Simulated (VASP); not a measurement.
# AgI (I-4m2) in VASP: single point with HSE06

Aim: the single point of AgI with HSE06.

All numbers are computed with VASP 6.6.1; they aren't measurements. Logs are shortened: lines on timing, memory, paths and dates and some standing lists are left out, and cuts for length are marked.

**1. The cell of the first run**

The typed cell holds 2 atoms: a = 4.651 Å, b = 4.651 Å, c = 4.651 Å, α = 120.04°, β = 120.04°, γ = 89.94°.

**2. Single point, HSE06**

File POSCAR:

```
AgI
1.0
   -2.3243249430      2.3243249430      3.2907521190
    2.3243249430     -2.3243249430      3.2907521190
    2.3243249430      2.3243249430     -3.2907521190
Ag I
1 1
Direct
    0.2500000000      0.7500000000      0.5000000000
    0.0000000000      0.0000000000      0.0000000000
```

File INCAR.step1:

```
PREC = Accurate
ENCUT = 400
EDIFF = 1E-5
ISMEAR = 0
SIGMA = 0.01
LREAL = False
LASPH = True
NELM = 120
ALGO = Normal
ISIF = 2
LWAVE = True
LCHARG = False
GGA = PE
NBANDS = 16
GGA_COMPAT = False
KPAR = 4
```

File INCAR.step2:

```
PREC = Accurate
ENCUT = 400
EDIFF = 1E-6
ISMEAR = 0
SIGMA = 0.01
LREAL = False
LASPH = True
NELM = 120
ALGO = Normal
ISIF = 2
LWAVE = False
LCHARG = False
GGA = PE
LHFCALC = True
HFSCREEN = 0.2079
PRECFOCK = Normal
ISTART = 1
NBANDS = 16
GGA_COMPAT = False
KPAR = 4
```

File KPOINTS:

```
regular mesh
0
Gamma
  6 6 6
```

Potentials or basis: VASP PAW PBE potentials, release 64 (Ag, I).

Launch:

```bash
cat potpaw_PBE.64/Ag/POTCAR potpaw_PBE.64/I/POTCAR > POTCAR
cp INCAR.step1 INCAR
mpirun -np 4 vasp_std > vasp.out
cp INCAR.step2 INCAR
mpirun -np 4 vasp_std > vasp.out
```

OUTCAR:

```text
PREC = Accurate
   ENCUT = 400
   EDIFF = 1E-6
   ISMEAR = 0
   LREAL = False
   LASPH = True
   NELM = 120
   ISIF = 2
   GGA = PE
   LHFCALC = True
   HFSCREEN = 0.2079
   PRECFOCK = Normal
   ISTART = 1

 ion  position               nearest neighbor table
   1  0.250  0.750  0.500-   2 2.85   2 2.85   2 2.85   2 2.85
   2  0.000  0.000  0.000-   1 2.85   1 2.85   1 2.85   1 2.85

  LATTYP: Found a body centered tetragonal cell.
 ALAT       =     4.6486498860
 C/A-ratio  =     1.4157883255

  Lattice vectors:

 A1 = (  -2.3243249430,   2.3243249430,   3.2907521190)
 A2 = (   2.3243249430,  -2.3243249430,   3.2907521190)
 A3 = (   2.3243249430,   2.3243249430,  -3.2907521190)

Analysis of symmetry for initial positions (statically):
=====================================================================
 Subroutine PRICEL returns:
 Original cell was already a primitive cell.

 Routine SETGRP: Setting up the symmetry group for a
 body centered tetragonal supercell.

 Subroutine GETGRP returns: Found  8 space group operations
 (whereof  8 operations were pure point group operations)
 out of a pool of 16 trial point group operations.

The static configuration has the point symmetry D_2d.

Analysis of symmetry for dynamics (positions and initial velocities):
=====================================================================
 Subroutine PRICEL returns:
 Original cell was already a primitive cell.

 Routine SETGRP: Setting up the symmetry group for a
 body centered tetragonal supercell.

 Subroutine GETGRP returns: Found  8 space group operations
 (whereof  8 operations were pure point group operations)
 out of a pool of 16 trial point group operations.

The dynamic configuration has the point symmetry D_2d.

 Subroutine INISYM returns: Found  8 space group operations
 (whereof  8 operations are pure point group operations),
 and found     1 'primitive' translations

----------------------------------------------------------------------------------------

                                     Primitive cell

  volume of cell :      71.1130

  direct lattice vectors                    reciprocal lattice vectors
    -2.324324943  2.324324943  3.290752119     0.000000000  0.215116222  0.151940949
     2.324324943 -2.324324943  3.290752119     0.215116222  0.000000000  0.151940949
     2.324324943  2.324324943 -3.290752119     0.215116222  0.215116222  0.000000000

  length of vectors
     4.651238802  4.651238802  4.651238802     0.263364844  0.263364844  0.304220278

  position of ions in fractional coordinates (direct lattice)
     0.250000000  0.750000000  0.500000000
     0.000000000  0.000000000  0.000000000

  ion indices of the primitive-cell ions
   primitive index   ion index
                 1           1
                 2           2

----------------------------------------------------------------------------------------

 KPOINTS: regular mesh

Automatic generation of k-mesh.
 Grid dimensions read from file:
 generate k-points for:    6    6    6

 Generating k-lattice:

  Cartesian coordinates                     Fractional coordinates (reciprocal lattice)
     0.000000000  0.035852704  0.025323492     0.166666667  0.000000000  0.000000000
     0.035852704  0.000000000  0.025323492     0.000000000  0.166666667  0.000000000
     0.035852704  0.035852704  0.000000000     0.000000000  0.000000000  0.166666667

  Length of vectors
     0.043894141  0.043894141  0.050703380

  Shift w.r.t. Gamma in fractional coordinates (k-lattice)
     0.000000000  0.000000000  0.000000000

 Subroutine IBZKPT returns following result:
 ===========================================

 Found     30 irreducible k-points:

 Following reciprocal coordinates:
            Coordinates               Weight
  0.000000  0.000000  0.000000      1.000000
  0.166667 -0.000000  0.000000      8.000000
  0.333333 -0.000000  0.000000      8.000000
  0.500000 -0.000000  0.000000      4.000000
  0.166667  0.166667  0.000000      8.000000
  0.333333  0.166667  0.000000     16.000000
[... 16 lines left out ...]
 -0.333333 -0.333333  0.166667      8.000000
 -0.166667 -0.333333  0.166667      8.000000
 [... further k-points ...]
   k-points           NKPTS =     30   k-points in BZ     NKDIM =    216   number of bands    NBANDS=     16
   number of dos      NEDOS =    301   number of ions     NIONS =      2
   total plane-waves  NPLWV =  27000
   dimension x,y,z NGX =    30 NGY =   30 NGZ =   30
   dimension x,y,z NGXF=    60 NGYF=   60 NGZF=   60
   ions per type =               1   1
   NGX,Y,Z   is equivalent  to a cutoff of  10.72, 10.72, 10.72 a.u.
   NGXF,Y,Z  is equivalent  to a cutoff of  21.45, 21.45, 21.45 a.u.
 SYSTEM =  unknown system
   PREC   = accura    normal or accurate (medium, high low for compatibility)
   ISTART =      1    job   : 0-new  1-cont  2-samecut
   ICHARG =      0    charge: 1-file 2-atom 10-const
   ISPIN  =      1    spin polarized calculation?
   LNONCOLLINEAR =      F non collinear calculations
   LSORBIT =      F    spin-orbit coupling
   LASPH  =      T    aspherical Exc in radial PAW
   ENCUT  =  400.0 eV  29.40 Ry    5.42 a.u.   7.58  7.58  7.58*2*pi/ulx,y,z
   NELM   =    120;   NELMIN=  2; NELMDL=  0     # of ELM steps
   EDIFF  = 0.1E-05   stopping-criterion for ELM
   LREAL  =      F    real-space projection
   EDIFFG = 0.1E-04   stopping-criterion for IOM
   NSW    =      0    number of steps for IOM
   IBRION =     -1    ionic relax: 0-MD 1-quasi-New 2-CG
   NFREE  =      0    steps in history (QN), initial steepest desc. (CG)
   ISIF   =      2    stress and relaxation
   ISYM   =      3    0-nonsym 1-usesym 2-fastsym
   POTIM  = 0.5000    time-step for ionic-motion
   TEBEG  =    0.0;   TEEND  =   0.0 temperature during run
   PSTRESS=    0.0 pullay stress
   NELECT =      18.0000    total number of electrons
   NUPDOWN=      -1.0000    fix difference up-down
   EMIN   =  10.00;   EMAX   =-10.00  energy-range for DOS
   EFERMI =   0.00;   METHOD = LEGACY
   ISMEAR =     0;   SIGMA  =   0.01  broadening in eV -4-tet -1-fermi 0-gaus
   EFERMI_NEDOS =   21; number of points for ismear=-14 and -15
   IALGO  =     38    algorithm
   IMIX   =      1    mixing-type and parameters
     AMIX     =   0.40;   BMIX     =  1.00
     AMIX_MAG =   1.60;   BMIX_MAG =  1.00
  volume/ion in A,a.u.               =      35.56       239.95
  Fermi-wavevector in a.u.,A,eV,Ry     =   1.035578  1.956958 14.591178  1.072421
  Thomas-Fermi vector in A             =   2.169928
   LORBIT       =      0    0 simple, 1 ext, 2 COOP (PROOUT), +10 PAW based schemes
   GGA     = PE    functional components
   LHFCALC =     T    Hartree Fock is set to
   PRECFOCK=normal    Normal, Fast or Accurate (Low or Medium for compatibility)
   ENCUT4O =  -1.0   cutoff for four orbital integrals eV
   NKREDX  =     1    reduce k-point grid by
   NKREDY  =     1    reduce k-point grid by
   NKREDZ  =     1    reduce k-point grid by
   AEXX    =    0.2500 exact exchange contribution
   HFSCREEN=    0.2079 screening length (either q_TF or 0.3 A-1)
   HFSCREENC=   0.2079 screening length for correlation (either q_TF or 0.3 A-1)
   ENCUTFOCK=  -1.0 apply spherical cutoff to Coloumb kernel
   IVDW    =     0    specifies the selected vdW correction
   LEPSILON=     F    determine dielectric tensor
   LRPA    =     F    only Hartree local field effects (RPA)
 non-spin polarized calculation
 Gauss-broadening in eV      SIGMA  =   0.01
  energy-cutoff  :      400.00
  volume of cell :       71.11
 maximum number of plane-waves:      1308
  NGX = 24; NGY = 24; NGZ = 24

 number of electron      17.9999993 magnetization

 Free energy of the ion-electron system (eV)
  ---------------------------------------------------
  ext. energy  EPLUGINS =         0.00000000
  ---------------------------------------------------
  free energy    TOTEN  =        -5.73423793 eV

  energy without entropy =       -5.73423793  energy(sigma->0) =       -5.73423793

 E-fermi :   2.0608     XC(G=0):  -6.8824

 val. band max:        1.9707019248   @ k =   0.0000   0.0000   0.0000
 cond. band min:       4.4453683059   @ k =   0.0000   0.0000   0.0000
 fundamental gap:      2.4746663810
 Fermi energy:         2.0608376703

 k-point     1 :       0.0000    0.0000    0.0000
  band No.  band energies     occupation
      1     -11.5134      2.00000
      2      -2.6179      2.00000
      3      -2.6175      2.00000
      4      -2.6175      2.00000
      5      -1.6038      2.00000
      6      -1.6029      2.00000
[... 8 lines left out ...]
     15      13.2241      0.00000
     16      13.2375      0.00000

 k-point     2 :       0.1667   -0.0000    0.0000
  band No.  band energies     occupation
      1     -11.4429      2.00000
      2      -2.5929      2.00000
      3      -2.5707      2.00000
      4      -2.5702      2.00000
      5      -1.6080      2.00000
      6      -1.6075      2.00000
[... 8 lines left out ...]
     15      12.4588      0.00000
     16      12.9054      0.00000

 k-point     3 :       0.3333   -0.0000    0.0000
  band No.  band energies     occupation
      1     -11.2962      2.00000
      2      -2.4810      2.00000
      3      -2.4800      2.00000
      4      -2.4034      2.00000
      5      -1.5975      2.00000
      6      -1.5973      2.00000
[... 8 lines left out ...]
     15      12.8205      0.00000
     16      12.8209      0.00000

 k-point     4 :       0.5000   -0.0000    0.0000
  band No.  band energies     occupation
      1     -11.2198      2.00000
      2      -2.4406      2.00000
      3      -2.4393      2.00000
      4      -2.0079      2.00000
      5      -1.5793      2.00000
      6      -1.5791      2.00000
[... 8 lines left out ...]
     15      14.1225      0.00000
     16      14.1286      0.00000
[... 324 lines left out ...]
 k-point    22 :      -0.1667    0.5000    0.1667
  band No.  band energies     occupation
      1     -11.1967      2.00000
      2      -2.4611      2.00000
      3      -2.3666      2.00000
      4      -2.0577      2.00000
      5      -1.5735      2.00000
      6      -1.5567      2.00000
[... 8 lines left out ...]
     15      14.0137      0.00000
     16      14.1877      0.00000

 k-point    23 :      -0.3333   -0.3333    0.1667
  band No.  band energies     occupation
      1     -11.1985      2.00000
      2      -2.5020      2.00000
      3      -2.3286      2.00000
      4      -2.1914      2.00000
      5      -1.6008      2.00000
      6      -1.5672      2.00000
[... 8 lines left out ...]
     15      14.3533      0.00000
     16      14.8982      0.00000

 k-point    24 :      -0.1667   -0.3333    0.1667
  band No.  band energies     occupation
      1     -11.2980      2.00000
      2      -2.5840      2.00000
      3      -2.4183      2.00000
      4      -2.3956      2.00000
      5      -1.6366      2.00000
      6      -1.5701      2.00000
[... 8 lines left out ...]
     15      13.5403      0.00000
     16      14.0420      0.00000

 [... further k-points ...]
[... 5 lines left out ...]
  --------------------------------------------------------------------------------------
  -------------------------------------------------------------------------------------
  Total        0.1368051      0.1368051      0.1338194      0.0000000      0.0000000      0.0000000
  in kB        3.0822222      3.0822222      3.0149539      0.0000000      0.0000000      0.0000000
  external PRESSURE =       3.0597994 kB  Pullay stress =       0.0000000 kB

 VOLUME and BASIS-vectors are now :
 -----------------------------------------------------------------------------
  energy-cutoff  :      400.00
  volume of cell :       71.11
      direct lattice vectors                 reciprocal lattice vectors
    -2.324324943  2.324324943  3.290752119     0.000000000  0.215116222  0.151940949
     2.324324943 -2.324324943  3.290752119     0.215116222  0.000000000  0.151940949
     2.324324943  2.324324943 -3.290752119     0.215116222  0.215116222  0.000000000

 POSITION                                       TOTAL-FORCE (eV/Angst)
 -----------------------------------------------------------------------------------
      2.32432      0.00000      1.64538         0.000000     -0.000000     -0.000000
      0.00000      0.00000      0.00000        -0.000000      0.000000      0.000000
 -----------------------------------------------------------------------------------
    total drift:                                0.000001     -0.000000     -0.000000

  FREE ENERGIE OF THE ION-ELECTRON SYSTEM (eV)
  ---------------------------------------------------
  free  energy   TOTEN  =        -5.7342379275 eV

  energy  without entropy=       -5.7342379275  energy(sigma->0) =       -5.73423793
```

Run time: 37 min. Hardware: 4 MPI ranks of Intel Xeon Platinum 8375C at 2.90GHz (Ice Lake), shared host; peak memory 0.28 GiB.

Results:

```
Free energy            : -5.7342 eV
Pressure               : 0.3 GPa
Band gap on the k mesh : 2.47 eV
```

Caveat: the PAW data sets were made with another functional, which shifts forces and pressure a little; spin-orbit coupling is left out, which moves the levels of the heavy elements.
